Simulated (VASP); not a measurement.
Set up this calculation in VASP 6.6.1, as the native input.

- Task: single point
- Functional: r2SCAN
- Potentials or basis: VASP PAW PBE potentials, release 64 (O, Be, Te)
- Cutoff: 660 eV
- k mesh: 4 × 4 × 4
- Occupations: fermi-dirac, width 0.02 eV
- Spin: no spin polarisation
- Dipole correction: no
- Further INCAR settings: ALGO = Normal; EDIFF = 1e-06; NBANDS = 16

Be2TeO:

```xyz
4
Lattice="3.4403 0.0000 0.0000 0.0000 3.4403 0.0000 0.0000 0.0000 4.5980" Properties=species:S:1:pos:R:3 pbc="T T T"
O     0.0000    0.0000    0.0000
Be    0.0000    1.7202    3.9055
Be    1.7202    0.0000    0.6925
Te    1.7202    1.7202    2.2990
```

The input as run:

POSCAR

```
Be2TeO
1.0
    3.4403065773      0.0000000000      0.0000000000
    0.0000000000      3.4403065773      0.0000000000
    0.0000000000      0.0000000000      4.5979563949
O Be Te
1 2 1
Direct
    0.0000000000      0.0000000000      0.0000000000
    0.0000000000      0.5000000000      0.8493907039
    0.5000000000      0.0000000000      0.1506092961
    0.5000000000      0.5000000000      0.5000000000
```

INCAR.step1

```
ALGO     = Normal         # electronic algorithm
EDIFF    = 1E-5           # SCF threshold, eV
ENCUT    = 660            # plane-wave cutoff, eV
GGA      = PE             # functional
GGA_COMPAT= F            
ISMEAR   = -1             # smearing method
LASPH    = T              # aspherical terms in the spheres
LCHARG   = F              # write CHGCAR
LREAL    = F              # projectors in reciprocal space
LWAVE    = T              # write WAVECAR
NBANDS   = 16             # bands
NELM     = 120            # most SCF steps
PREC     = Accurate       # precision mode
SIGMA    = 0.02           # smearing width, eV
```

INCAR.step2

```
ALGO     = Normal         # electronic algorithm
EDIFF    = 1E-6           # SCF threshold, eV
ENCUT    = 660            # plane-wave cutoff, eV
GGA_COMPAT= F            
ISIF     = 2              # what is computed and relaxed
ISMEAR   = -1             # smearing method
ISTART   = 1            
LASPH    = T              # aspherical terms in the spheres
LCHARG   = F              # write CHGCAR
LMIXTAU  = T            
LREAL    = F              # projectors in reciprocal space
LWAVE    = F              # write WAVECAR
METAGGA  = R2SCAN         # meta-GGA
NBANDS   = 16             # bands
NELM     = 120            # most SCF steps
PREC     = Accurate       # precision mode
SIGMA    = 0.02           # smearing width, eV
```

KPOINTS

```
k-points
0
Gamma
  4 4 4
```

Potentials or basis: VASP PAW PBE potentials, release 64 (O, Be, Te).

The run is started by

```console
$ cat potpaw_PBE.64/O/POTCAR potpaw_PBE.64/Be/POTCAR potpaw_PBE.64/Te/POTCAR > POTCAR
$ cp INCAR.step1 INCAR
$ mpirun -np 1 vasp_std > vasp.out
$ cp INCAR.step2 INCAR
$ mpirun -np 1 vasp_std > vasp.out
```

It gave:

* Pressure: 0.7 GPa
* Largest force: 0.004 eV/Å
* Band gap on the k mesh: zero (bands 8 and 9 overlap by 0.49 eV)

Caveat: the k points lie up to 0.46 Å⁻¹ apart; semilocal functionals underestimate gaps, and a narrow one can read as zero; the PAW data sets were made with another functional, which shifts forces and pressure a little; spin-orbit coupling is left out, which moves the levels of the heavy elements.

Wall time 90 s on 1 thread of Intel Xeon 8481C, on a shared host, peak memory 0.21 GiB.
